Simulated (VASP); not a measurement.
# InGa2P3 (P3m1) in VASP: a series of runs

InGa2P3 is run at these levels: PBE; tasks: single point.

Everything below comes from runs of VASP 6.6.1. Logs are shortened: lines on timing, memory, paths and dates and some standing lists are left out, and cuts for length are marked.

## Step 1: The cell of the first run

Symmetry: P3m1, No. 156, trigonal system. Conventional cell: a = 3.998 Å, b = 3.998 Å, c = 9.840 Å, α = 90.00°, β = 90.00°, γ = 120.00°. Within 3.3 Å of In (site symmetry 3m) lie 4 P at 2.51 to 2.57 Å. Ga (site symmetry 3m) has 4 P at 2.37 to 2.43 Å within 3.1 Å. Within 3.2 Å of Ga (site symmetry 3m) lie 4 P at 2.39 to 2.43 Å. Within 3.1 Å of P (site symmetry 3m) lie 1 Ga at 2.37 Å and 3 In at 2.51 Å. Within 3.2 Å of P (site symmetry 3m) lie 3 Ga at 2.43 Å and 1 In at 2.57 Å. P (site symmetry 3m) has 4 Ga at 2.39 to 2.43 Å within 3.2 Å.

## Step 2: Single point, PBE

Contents of INCAR:

```
SYSTEM = InGa2P3
PREC = Accurate
ENCUT = 520
EDIFF = 1E-7
ISMEAR = 0
SIGMA = 0.1
LREAL = .FALSE.
LASPH = .TRUE.
NELM = 80
ALGO = Normal
ISIF = 2
LWAVE = .FALSE.
LCHARG = .FALSE.
GGA = PE
NBANDS = 36
```

Contents of KPOINTS:

```
Automatic mesh
0
G
  6 6 2
  0 0 0
```

Contents of POSCAR:

```
InGa2P3
1.0
    3.9975187000      0.0000000000      0.0000000000
   -1.9987593000      3.4619527000      0.0000000000
    0.0000000000      0.0000000000      9.8396835000
In Ga P
1 2 3
Direct
    0.3333333000      0.6666667000      0.6650550000
    0.0000000000      0.0000000000      0.0064990000
    0.6666667000      0.3333333000      0.3261720000
    0.0000000000      0.0000000000      0.7651600000
    0.3333333000      0.6666667000      0.4036130000
    0.6666667000      0.3333333000      0.0835010000
```

Potentials or basis: VASP PAW PBE potentials, release 64 (In_d, Ga_d, P).

Run with:

```bash
cat potpaw_PBE.64/In_d/POTCAR potpaw_PBE.64/Ga_d/POTCAR potpaw_PBE.64/P/POTCAR > POTCAR
mpirun -np 1 vasp_std > vasp.out
```

OUTCAR:

```text
SYSTEM = InGa2P3
   PREC = Accurate
   ENCUT = 520
   EDIFF = 1E-7
   ISMEAR = 0
   LREAL = .FALSE.
   LASPH = .TRUE.
   NELM = 80
   ISIF = 2
   GGA = PE

 ion  position               nearest neighbor table
   1  0.333  0.667  0.665-   4 2.51   4 2.51   4 2.51   5 2.57
   2  0.000  0.000  0.006-   4 2.37   6 2.43   6 2.43   6 2.43
   3  0.667  0.333  0.326-   6 2.39   5 2.43   5 2.43   5 2.43
   4  0.000  0.000  0.765-   2 2.37   1 2.51   1 2.51   1 2.51
   5  0.333  0.667  0.404-   3 2.43   3 2.43   3 2.43   1 2.57
   6  0.667  0.333  0.084-   3 2.39   2 2.43   2 2.43   2 2.43

  LATTYP: Found a hexagonal cell.
 ALAT       =     3.9975187000
 C/A-ratio  =     2.4614477726

  Lattice vectors:

 A1 = (   3.9975187000,   0.0000000000,   0.0000000000)
 A2 = (  -1.9987593000,   3.4619527000,   0.0000000000)
 A3 = (   0.0000000000,   0.0000000000,   9.8396835000)

Analysis of symmetry for initial positions (statically):
=====================================================================
 Subroutine PRICEL returns:
 Original cell was already a primitive cell.

 Routine SETGRP: Setting up the symmetry group for a
 hexagonal supercell.

 Subroutine GETGRP returns: Found  6 space group operations
 (whereof  6 operations were pure point group operations)
 out of a pool of 24 trial point group operations.

The static configuration has the point symmetry C_3v.

Analysis of symmetry for dynamics (positions and initial velocities):
=====================================================================
 Subroutine PRICEL returns:
 Original cell was already a primitive cell.

 Routine SETGRP: Setting up the symmetry group for a
 hexagonal supercell.

 Subroutine GETGRP returns: Found  6 space group operations
 (whereof  6 operations were pure point group operations)
 out of a pool of 24 trial point group operations.

The dynamic configuration has the point symmetry C_3v.

 Subroutine INISYM returns: Found  6 space group operations
 (whereof  6 operations are pure point group operations),
 and found     1 'primitive' translations

----------------------------------------------------------------------------------------

                                     Primitive cell

  volume of cell :     136.1736

  direct lattice vectors                    reciprocal lattice vectors
     3.997518700  0.000000000  0.000000000     0.250155178  0.144427157  0.000000000
[... 86 lines left out ...]
   NSW    =      0    number of steps for IOM
   IBRION =     -1    ionic relax: 0-MD 1-quasi-New 2-CG
   NFREE  =      0    steps in history (QN), initial steepest desc. (CG)
   ISIF   =      2    stress and relaxation
   ISYM   =      2    0-nonsym 1-usesym 2-fastsym
   POTIM  = 0.5000    time-step for ionic-motion
   TEBEG  =    0.0;   TEEND  =   0.0 temperature during run
   PSTRESS=    0.0 pullay stress
   NELECT =      54.0000    total number of electrons
   NUPDOWN=      -1.0000    fix difference up-down
   EMIN   =  10.00;   EMAX   =-10.00  energy-range for DOS
   EFERMI =   0.00;   METHOD = LEGACY
   ISMEAR =     0;   SIGMA  =   0.10  broadening in eV -4-tet -1-fermi 0-gaus
   EFERMI_NEDOS =   21; number of points for ismear=-14 and -15
   IALGO  =     38    algorithm
   IMIX   =      4    mixing-type and parameters
     AMIX     =   0.40;   BMIX     =  1.00
     AMIX_MAG =   1.60;   BMIX_MAG =  1.00
  volume/ion in A,a.u.               =      22.70       153.16
  Fermi-wavevector in a.u.,A,eV,Ry     =   1.202749  2.272867 19.682272  1.446606
  Thomas-Fermi vector in A             =   2.338522
   LORBIT       =      0    0 simple, 1 ext, 2 COOP (PROOUT), +10 PAW based schemes
   GGA     = PE    functional components
   LHFCALC =     F    Hartree Fock is set to
   AEXX    =    0.0000 exact exchange contribution
   IVDW    =     0    specifies the selected vdW correction
   LEPSILON=     F    determine dielectric tensor
   LRPA    =     F    only Hartree local field effects (RPA)
 non-spin polarized calculation
 Gauss-broadening in eV      SIGMA  =   0.10
  energy-cutoff  :      520.00
  volume of cell :      136.17
 maximum number of plane-waves:      3691
 NGX is ok and might be reduce to    30

 number of electron      53.9999975 magnetization

 Free energy of the ion-electron system (eV)
  ---------------------------------------------------
  ext. energy  EPLUGINS =         0.00000000
  ---------------------------------------------------
  free energy    TOTEN  =       -26.44485926 eV

  energy without entropy =      -26.44485926  energy(sigma->0) =      -26.44485926

 E-fermi :   5.0306     XC(G=0):  -9.4676

 val. band max:        4.6416944703   @ k =   0.0000   0.0000   0.0000
 cond. band min:       5.4119871813   @ k =   0.0000   0.0000   0.0000
 fundamental gap:      0.7702927110
 Fermi energy:         5.0306243607

 k-point     1 :       0.0000    0.0000    0.0000
  band No.  band energies     occupation
      1     -10.1189      2.00000
      2     -10.0860      2.00000
      3     -10.0568      2.00000
      4     -10.0568      2.00000
      5     -10.0430      2.00000
      6     -10.0430      2.00000
[... 535 lines left out ...]
     35      10.3237      0.00000
     36      10.9342      0.00000

------------------------ aborting loop because EDIFF is reached ----------------------------------------

  FORCE on cell =-STRESS in cart. coord.  units (eV):
  Direction    XX          YY          ZZ          XY          YZ          ZX
  --------------------------------------------------------------------------------------
  -------------------------------------------------------------------------------------
  Total        0.0377316      0.0377316     -0.1653400      0.0000000      0.0000000     -0.0000000
  in kB        0.4439387      0.4439387     -1.9453408      0.0000000      0.0000000     -0.0000000
  external PRESSURE =      -0.3524878 kB  Pullay stress =       0.0000000 kB

 VOLUME and BASIS-vectors are now :
 -----------------------------------------------------------------------------
  energy-cutoff  :      520.00
  volume of cell :      136.17
      direct lattice vectors                 reciprocal lattice vectors
     3.997518700  0.000000000  0.000000000     0.250155178  0.144427157  0.000000000
    -1.998759300  3.461952700  0.000000000     0.000000000  0.288854322  0.000000000
     0.000000000  0.000000000  9.839683500     0.000000000  0.000000000  0.101629285

 POSITION                                       TOTAL-FORCE (eV/Angst)
 -----------------------------------------------------------------------------------
     -0.00000      2.30797      6.54393        -0.000000     -0.000000      0.005514
      0.00000      0.00000      0.06395        -0.000000      0.000000     -0.001974
      1.99876      1.15398      3.20943         0.000000     -0.000000     -0.001148
      0.00000      0.00000      7.52893         0.000000     -0.000000     -0.004120
     -0.00000      2.30797      3.97142         0.000000      0.000000     -0.000386
      1.99876      1.15398      0.82162         0.000000      0.000000      0.002113
 -----------------------------------------------------------------------------------
    total drift:                                0.000006     -0.000001      0.000401

  FREE ENERGIE OF THE ION-ELECTRON SYSTEM (eV)
  ---------------------------------------------------
  free  energy   TOTEN  =       -26.4448592599 eV

  energy  without entropy=      -26.4448592591  energy(sigma->0) =      -26.44485926
```

OSZICAR:

```text
N       E                     dE             d eps       ncg     rms          rms(c)
DAV:   1     0.452143947752E+03    0.45214E+03   -0.25147E+04  1048   0.202E+03
DAV:   2     0.370824191588E+02   -0.41506E+03   -0.40219E+03  1080   0.500E+02
DAV:   3    -0.240975863570E+02   -0.61180E+02   -0.59813E+02  1196   0.165E+02
DAV:   4    -0.273106517339E+02   -0.32131E+01   -0.31948E+01  1308   0.370E+01
DAV:   5    -0.273996149894E+02   -0.88963E-01   -0.88887E-01  1488   0.639E+00    0.840E+00
DAV:   6    -0.265037583089E+02    0.89586E+00   -0.16732E+00  1384   0.148E+01    0.487E+00
DAV:   7    -0.264480355880E+02    0.55723E-01   -0.86137E-01  1360   0.421E+00    0.177E+00
DAV:   8    -0.264446626730E+02    0.33729E-02   -0.14874E-01  1344   0.392E+00    0.670E-01
DAV:   9    -0.264440855836E+02    0.57709E-03   -0.20023E-02  1360   0.201E+00    0.270E-01
DAV:  10    -0.264446085824E+02   -0.52300E-03   -0.27635E-03  1440   0.617E-01    0.167E-01
DAV:  11    -0.264448680751E+02   -0.25949E-03   -0.83763E-04  1208   0.312E-01    0.973E-02
DAV:  12    -0.264448490568E+02    0.19018E-04   -0.14796E-04  1168   0.144E-01    0.319E-02
DAV:  13    -0.264448523770E+02   -0.33202E-05   -0.19871E-05  1464   0.381E-02    0.276E-02
DAV:  14    -0.264448581424E+02   -0.57654E-05   -0.65647E-06  1132   0.601E-02    0.232E-02
DAV:  15    -0.264448593263E+02   -0.11838E-05   -0.22278E-06  1276   0.141E-02    0.147E-02
DAV:  16    -0.264448592599E+02    0.66394E-07   -0.45152E-07  1068   0.979E-03
   1 F= -.26444859E+02 E0= -.26444859E+02  d E =-.800644E-09
```

Run time: 93 s. Hardware: 1 thread of Intel Xeon 8481C, shared host; peak memory 0.29 GiB.

What came out:

* Free energy: -26.4449 eV
* Pressure: 0.0 GPa
* Largest force: 0.006 eV/Å
* Band gap on the k mesh: 0.77 eV

Forces on the atoms (eV/Å):
```
In   0.000  0.000  0.006
Ga   0.000  0.000 -0.002
Ga   0.000  0.000 -0.001
P    0.000  0.000 -0.004
P    0.000  0.000  0.000
P    0.000  0.000  0.002
```

Stress tensor (GPa, compression positive):
```
 0.04  0.00  0.00
 0.00  0.04  0.00
 0.00  0.00 -0.19
```

Caveat: semilocal functionals underestimate gaps, and a narrow one can read as zero; spin-orbit coupling is left out, which moves the levels of the heavy elements. A k mesh can miss the band edges.

## Step 3: Single point, PBE

Contents of INCAR:

```
  ALGO = Normal
  EDIFF = 1E-7
  ENCUT = 520
  GGA = PE
  ISIF = 2
  ISMEAR = 0
  LASPH = True
  LCHARG = False
  LREAL = False
  LWAVE = False
  NBANDS = 66
  NELM = 80
  PREC = Accurate
  SIGMA = 0.1
```

Contents of KPOINTS:

```
k-points
0
Gamma
  6 6 1
```

Contents of POSCAR:

```
InGa2P3
1.0
    3.9975186733     -0.0000000289      0.0000000000
   -1.9987593116      3.4619527376      0.0000000000
    0.0000000000      0.0000000000     19.6793670000
In Ga P
2 4 6
Direct
    0.3333333333      0.6666666667      0.3325275000
    0.3333333333      0.6666666667      0.8325275000
    0.0000000000      0.0000000000      0.0032495000
    0.0000000000      0.0000000000      0.5032495000
    0.6666666667      0.3333333333      0.1630860000
    0.6666666667      0.3333333333      0.6630860000
    0.0000000000      0.0000000000      0.3825800000
    0.0000000000      0.0000000000      0.8825800000
    0.3333333333      0.6666666667      0.2018065000
    0.3333333333      0.6666666667      0.7018065000
    0.6666666667      0.3333333333      0.0417505000
    0.6666666667      0.3333333333      0.5417505000
```

Potentials or basis: VASP PAW PBE potentials, release 64 (In_d, Ga_d, P).

Run with:

```bash
cat potpaw_PBE.64/In_d/POTCAR potpaw_PBE.64/Ga_d/POTCAR potpaw_PBE.64/P/POTCAR > POTCAR
mpirun -np 1 vasp_std > vasp.out
```

It took 4.2 min on 1 thread of Intel Xeon 8481C, shared host; peak memory 0.42 GiB.

The run converged. Its results:

```
Free energy            : -52.8898 eV
Pressure               : 0.0 GPa
Largest force          : 0.006 eV/Å
Band gap on the k mesh : 0.77 eV
```

Forces on the atoms (eV/Å):
```
In   0.000  0.000  0.006
In   0.000  0.000  0.006
Ga   0.000  0.000 -0.002
Ga   0.000  0.000 -0.002
Ga   0.000  0.000 -0.002
Ga   0.000  0.000 -0.002
P    0.000  0.000 -0.004
P    0.000  0.000 -0.004
P    0.000  0.000  0.000
P    0.000  0.000  0.000
P    0.000  0.000  0.002
P    0.000  0.000  0.002
```

Stress tensor (GPa, compression positive):
```
 0.04  0.00  0.00
 0.00  0.04  0.00
 0.00  0.00 -0.20
```

Levels at points of the mesh, in eV from the valence-band top:
| k point | band 52 | band 53 | band 54 | band 55 | band 56 | band 57 |
| --- | --- | --- | --- | --- | --- | --- |
| (0.00, 0.00, 0.00) | -0.15 | 0.00 | 0.00 | 0.77 | 1.09 | 1.11 |
| (0.50, 0.00, 0.00) | -1.33 | -1.20 | -1.05 | 1.26 | 1.55 | 1.72 |

Caveat: semilocal functionals underestimate gaps, and a narrow one can read as zero; spin-orbit coupling is left out, which moves the levels of the heavy elements.

## Step 4: Single point, PBE

Contents of INCAR:

```
SYSTEM = InGa2P3
  ALGO = Normal
  EDIFF = 1E-6
  ENCUT = 520
  GGA = PE
  ISIF = 2
  ISMEAR = 0
  LASPH = .True.
  LCHARG = .True.
  LELF = .True.
  LREAL = .False.
  LVHAR = .True.
  LWAVE = .False.
  NBANDS = 36
  NELM = 80
  PREC = Accurate
  SIGMA = 0.02
```

Contents of KPOINTS:

```
k-points
0
Gamma
  12 12 4
  0 0 0
```

Contents of POSCAR:

```
InGa2P3
1.0
    3.9975186733     -0.0000000289      0.0000000000
   -1.9987593116      3.4619527376      0.0000000000
    0.0000000000      0.0000000000      9.8396835000
In Ga P
1 2 3
Direct
    0.3333333333      0.6666666667      0.6650550000
    0.0000000000      0.0000000000      0.0064990000
    0.6666666667      0.3333333333      0.3261720000
    0.0000000000      0.0000000000      0.7651600000
    0.3333333333      0.6666666667      0.4036130000
    0.6666666667      0.3333333333      0.0835010000
```

Run with:

```bash
cat potpaw_PBE.64/In_d/POTCAR potpaw_PBE.64/Ga_d/POTCAR potpaw_PBE.64/P/POTCAR > POTCAR
mpirun -np 1 vasp_std > vasp.out
```

Wall time 6.3 min (1 thread of Intel Xeon 8481C, shared host); peak memory 0.46 GiB.

It converged, with:

* Free energy: -26.4692 eV
* Pressure: 0.0 GPa
* Largest force: 0.008 eV/Å
* Band gap on the k mesh: 0.77 eV

Forces in eV/Å, atoms in the order of the input:
```
In   0.000  0.000  0.006
Ga   0.000  0.000  0.001
Ga   0.000  0.000  0.002
P    0.000  0.000 -0.008
P    0.000  0.000  0.001
P    0.000  0.000 -0.002
```

Levels at points of the mesh, in eV from the valence-band top:
```csv
k point,band 23,band 24,band 25,band 26,band 27,band 28,band 29,band 30,band 31,band 32
"(0.00, 0.00, 0.00)",-0.85,-0.85,-0.23,0.00,0.00,0.77,1.12,2.10,3.74,3.74
"(0.50, 0.00, 0.00)",-2.63,-2.53,-2.42,-1.75,-1.33,1.55,1.74,2.24,2.80,4.27
"(0.00, 0.00, 0.50)",-1.27,-0.66,-0.66,-0.15,-0.15,1.09,1.53,2.49,4.00,4.05
"(0.50, 0.00, 0.50)",-3.13,-2.50,-2.12,-1.20,-1.05,1.26,1.72,2.36,3.22,3.34
```

Caveat: semilocal functionals underestimate gaps, and a narrow one can read as zero; spin-orbit coupling is left out, which moves the levels of the heavy elements.

## Step 5: Overview

| cell | k mesh | smearing | gap on the mesh (eV) | pressure (GPa) | largest force (eV/Å) |
| --- | --- | --- | --- | --- | --- |
| a = 3.998, b = 3.998, c = 9.840 Å, angles 90.0, 90.0, 120.0°, 6 atoms, atomic positions A | 6 × 6 × 2 | gaussian 0.1 eV | 0.77 | 0.0 | 0.01 |
| a = 3.998, b = 3.998, c = 19.679 Å, angles 90.0, 90.0, 120.0°, 12 atoms, atomic positions B | 6 × 6 × 1 | gaussian 0.1 eV | 0.77 | 0.0 | 0.01 |
| a = 3.998, b = 3.998, c = 9.840 Å, angles 90.0, 90.0, 120.0°, 6 atoms, atomic positions A | 12 × 12 × 4 | gaussian 0.02 eV | 0.77 | 0.0 | 0.01 |

Alike in all rows: task single point; level PBE; potentials or basis VASP PAW PBE potentials, release 64 (In_d, Ga_d, P); no spin polarisation; cutoff (eV) 520.

Caveats: semilocal functionals underestimate gaps, and a narrow one can read as zero; spin-orbit coupling is left out, which moves the levels of the heavy elements.

Total energies depend on the potentials used, so only differences within one code and one set of settings carry meaning.
